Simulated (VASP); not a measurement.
Input of a VASP 6.6.1 run:

Contents of INCAR:

```
SYSTEM = CsH
  ALGO = Normal
  EDIFF = 1E-6
  EDIFFG = -0.005
  ENCUT = 600
  GGA = PE
  IBRION = 2
  ISIF = 3
  ISMEAR = -1
  LASPH = .TRUE.
  LCHARG = .FALSE.
  LREAL = .FALSE.
  LWAVE = .FALSE.
  NELM = 80
  NSW = 80
  PREC = Accurate
  SIGMA = 0.02
```

File KPOINTS:

```
k-points
0
G
  6 6 4
  0 0 0
```

POSCAR

```
CsH
1.0
    3.9574709700      0.0000000000      0.0000000000
   -1.9787354850      3.4272703948      0.0000000000
    0.0000000000      0.0000000000      6.4506776811
Cs H
2 2
Direct
    0.0000000000      0.0000000000      0.0000000000
    0.0000000000      0.0000000000      0.5000000000
    0.3333333333      0.6666666667      0.2500000000
    0.6666666667      0.3333333333      0.7500000000
```

Potentials or basis: VASP PAW PBE potentials, release 64 (Cs_sv, H).

Command:

```console
$ cat potpaw_PBE.64/Cs_sv/POTCAR potpaw_PBE.64/H/POTCAR > POTCAR
$ mpirun -np 1 vasp_std > vasp.out
```

Q: Estimate the relaxed cell.

A: a = 4.418 Å, b = 4.418 Å, c = 7.887 Å, α = 90.00°, β = 90.00°, γ = 120.00°.

Q: What does it give for the space group after relaxing (to 0.1 Å)?

A: P6_3/mmc (No. 194).

Q: Estimate the band gap on the k mesh.

A: 2.31 eV.

Q: What does it give for the relaxed volume?

A: 33.33 Å³/atom.

Final structure:
```yaml
crystal:
  lattice:
    - [4.41790, 0.00000, 0.00000]
    - [-2.20895, 3.82601, 0.00000]
    - [0.00000, 0.00000, 7.88678]
  atoms:
    - { symbol: Cs, position: [0.00000, 0.00000, 0.00000] }
    - { symbol: Cs, position: [0.00000, 0.00000, 0.50000] }
    - { symbol: H, position: [0.33333, 0.66667, 0.25000] }
    - { symbol: H, position: [0.66667, 0.33333, 0.75000] }
```

Caveat: the volume moved by over 15 % at a fixed basis, so the end points are rough; spin-orbit coupling is left out, which moves the levels of the heavy elements. A k mesh can miss the band edges.

The PBE cell relaxation behind this (4 atoms in its input) took 2.2 min on one MPI rank of AMD EPYC 9R45 (Zen 5). The host was shared with other jobs.
